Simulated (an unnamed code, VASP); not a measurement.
## Two plane-wave programs on Te2Mo

The input POSCAR:

```
Te2Mo
1.0
    3.5182000000      0.0000000000      0.0000000000
   -1.7591000000      3.0468505756      0.0000000000
    0.0000000000      0.0000000000     13.9736000000
Te Mo
4 2
Direct
    0.3333333333      0.6666666667      0.6210000000
    0.6666666667      0.3333333333      0.1210000000
    0.3333333333      0.6666666667      0.8790000000
    0.6666666667      0.3333333333      0.3790000000
    0.3333333333      0.6666666667      0.2500000000
    0.6666666667      0.3333333333      0.7500000000
```

File INCAR.step1:

```
PREC = Accurate ; ENCUT = 520
EDIFF = 1E-5 ; ISMEAR = 0
SIGMA = 0.01 ; LREAL = F
LASPH = T ; NELM = 100
ALGO = Normal ; ISIF = 2
LWAVE = T ; LCHARG = F
NBANDS = 35 ; GGA = PE
KPAR = 2
```

The input INCAR.step2:

```
PREC = Accurate ; ENCUT = 520
EDIFF = 1E-6 ; ISMEAR = 0
SIGMA = 0.01 ; LREAL = F
LASPH = T ; NELM = 100
ALGO = Normal ; ISIF = 2
LWAVE = F ; LCHARG = F
GGA = PE ; LHFCALC = T
HFSCREEN = 0.2079 ; PRECFOCK = Fast
NBANDS = 35 ; ISTART = 1
KPAR = 2
```

File KPOINTS:

```
regular mesh
0
Gamma
  6 6 1
```

Input for the unnamed code:

```yaml
crystal:
  lattice:
    - [3.5182, 0.0, 0.0]
    - [-1.7591, 3.0468505756, 0.0]
    - [0.0, 0.0, 13.9736]
  atoms:
    - { symbol: Te, position: [0.3333333333, 0.6666666667, 0.621] }
    - { symbol: Te, position: [0.6666666667, 0.3333333333, 0.121] }
    - { symbol: Te, position: [0.3333333333, 0.6666666667, 0.879] }
    - { symbol: Te, position: [0.6666666667, 0.3333333333, 0.379] }
    - { symbol: Mo, position: [0.3333333333, 0.6666666667, 0.25] }
    - { symbol: Mo, position: [0.6666666667, 0.3333333333, 0.75] }
scf:
  occupations: { method: fixed }
output:
  forces: false
  stress: false
  eigenvalues: true
  eigenstates:
    kpoints:
      - [0.3333333333333, 0.3333333333333, 0]
      - [0, 0, 0]
      - [0.3333333333333, 0.3333333333333, 0.5]
    e_range: [-2.5, 3]
  write_density: true
  write_potential: true
  elf: true
  volumetric_format: npy
kpoints:
  mp_grid: { grid: [6, 6, 1] }
hamiltonian:
  xc: hse06
```

Alike in both runs: task single point; functional HSE06; k mesh 6 × 6 × 1; no spin polarisation.

```csv
,VASP,unnamed code
version,VASP 6.6.1,unnamed code
potentials or method,"VASP PAW PBE potentials, release 64 (Te, Mo_sv)","scalar-relativistic, plane waves, PAW"
plane-wave cutoff (eV),520,420
occupations,"gaussian, width 0.01 eV",fixed
valence electrons in the cell,52,92
```

The unnamed code gave:

* gap on the k mesh at the Fermi level (eV): 1.24
* least direct gap on the mesh (eV): 1.47

Question: Estimate VASP's values.

Answer: gap on the k mesh at the Fermi level (eV): 1.23; least direct gap on the mesh (eV): 1.47.

VASP's potentials hold 52 valence electrons a cell and the unnamed code's 92, so a difference there can come from the potentials and not from the codes.

The k mesh is coarse, so the values compare programs but aren't converged. Neither program's run includes spin-orbit coupling.

How long it took:

|  | unnamed code | VASP |
| --- | --- | --- |
| wall time | 20 s | not given |
| run on | 8 threads | 2 cores (one MPI rank each) |
| processor | Arm Neoverse V2 | Intel Xeon Platinum 8375C (Ice Lake) |
| launch command | `dft run input.yaml --threads 8 --pin off --max-ram 32768MiB --backend cpu --events-out ev --progress --plain --runs-dir out` | `mpirun -np 2 vasp_std > vasp.out` |

Each time is that of a single run on a host shared with other jobs, which can slow it. A run may also have computed things that aren't shown. The unnamed code was a development build.
